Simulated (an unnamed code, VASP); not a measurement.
**One calculation of CO2, two programs**

```
O C
1.0
     4.22721    0.00000    0.00000
     0.00000    4.22721    0.00000
     0.00000    0.00000    4.68777
O C
4 2
Direct
  0.80483 0.80483 0.00000
  0.19517 0.19517 0.00000
  0.69517 0.30483 0.50000
  0.30483 0.69517 0.50000
  0.00000 0.00000 0.00000
  0.50000 0.50000 0.50000
```

Alike in both runs: task relaxation of cell and atoms; functional BLYP; k mesh 6 × 6 × 6; occupations fermi-dirac, width 0.05 eV; no spin polarisation.

|  | VASP | unnamed code |
| --- | --- | --- |
| version | VASP 6.6.1 | unnamed code |
| potentials or method | VASP PAW PBE potentials, release 64 (O, C) | unnamed-code PAW |
| plane-wave cutoff (eV) | 600 | 420 |
| valence electrons in the cell | 32 | 32 |

VASP gave:

| Property | Result |
| --- | --- |
| gap on the k mesh at the Fermi level, each at its own relaxed structure (eV) | 6.41 |
| relaxed volume (Å³/atom) | 18.45 |
| relaxed cell length with the largest relative difference (Å) | 4.703 |

What did the unnamed code give for the same quantities?

gap on the k mesh at the Fermi level, each at its own relaxed structure (eV): 6.51; relaxed volume (Å³/atom): 23.73; relaxed cell length with the largest relative difference (Å): 5.161.

VASP's potentials were made for PBE, not for BLYP. One of these differences is far larger than is usual between the two programs; its cause wasn't traced.

Noted on VASP's run: the standard files for N, O and F lose accuracy on very short bonds; the volume moved by over 15 %. Noted on the unnamed code's run: the volume moved by over 15 %; the plane-wave basis is chosen anew once the cell has moved, so the energies of steps on either side of that aren't comparable.

Run times:

|  | VASP | unnamed code |
| --- | --- | --- |
| wall time | not given | 78 s |
| run on | 1 core | 2 threads |
| processor | AMD EPYC 7R43 (Zen 3) | Arm Neoverse V2 |
| launch command | `mpirun -np 1 vasp_std > vasp.out` | `dft run input.yaml --threads 2 --pin off --max-ram 5632MiB --backend cpu --events-out ev --progress --plain --runs-dir out` |

Each run was timed once on a shared host, so it is rough. The unnamed code's time covers its whole relaxation, of 33 steps. The unnamed code was a development build. These times show the scale of the cost.
